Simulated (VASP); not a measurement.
A run of VASP 6.6.1:

The input POSCAR:

```
EuS
1.0
    0.0000000000      2.9982257404      2.9982257404
    2.9982257404      0.0000000000      2.9982257404
    2.9982257404      2.9982257404      0.0000000000
Eu S
1 1
Direct
    0.0000000000      0.0000000000      0.0000000000
    0.5000000000      0.5000000000      0.5000000000
```

INCAR.step1

```
SYSTEM = EuS
PREC = Accurate
ENCUT = 800
ISMEAR = -1
SIGMA = 0.05
LREAL = .FALSE.
LASPH = .TRUE.
NELM = 200
ISPIN = 2
MAGMOM = 7 0
LMAXMIX = 6
NBANDS = 22
GGA = PE
ALGO = Normal
EDIFF = 1E-5
LWAVE = .TRUE.
LCHARG = .FALSE.
GGA_COMPAT = .FALSE.
```

Contents of INCAR.step2:

```
SYSTEM = EuS
PREC = Accurate
ENCUT = 800
EDIFF = 1E-6
ISMEAR = -1
SIGMA = 0.05
LREAL = .FALSE.
LASPH = .TRUE.
NELM = 200
ALGO = Normal
ISIF = 2
LWAVE = .FALSE.
LCHARG = .FALSE.
ISPIN = 2
MAGMOM = 7 0
LORBIT = 11
LMAXMIX = 6
METAGGA = R2SCAN
LMIXTAU = .TRUE.
NBANDS = 22
ISTART = 1
GGA_COMPAT = .FALSE.
```

The input KPOINTS:

```
Automatic mesh
0
G
  8 8 8
  0 0 0
```

Potentials or basis: VASP PAW PBE potentials, release 64 (Eu, S).

Launch:

```bash
$ cat potpaw_PBE.64/Eu/POTCAR potpaw_PBE.64/S/POTCAR > POTCAR
$ cp INCAR.step1 INCAR
$ mpirun -np 1 vasp_std > vasp.out
$ cp INCAR.step2 INCAR
$ mpirun -np 1 vasp_std > vasp.out
```

Hardware: 1 thread of Oxide Virtual Turin-like Processor, with other jobs on the host.

**Question.** Estimate the wall time of this run.

**Answer.** Run time: 16 min on 1 thread of Oxide Virtual Turin-like Processor (shared host), peak memory 0.36 GiB. Counts: k points 29.
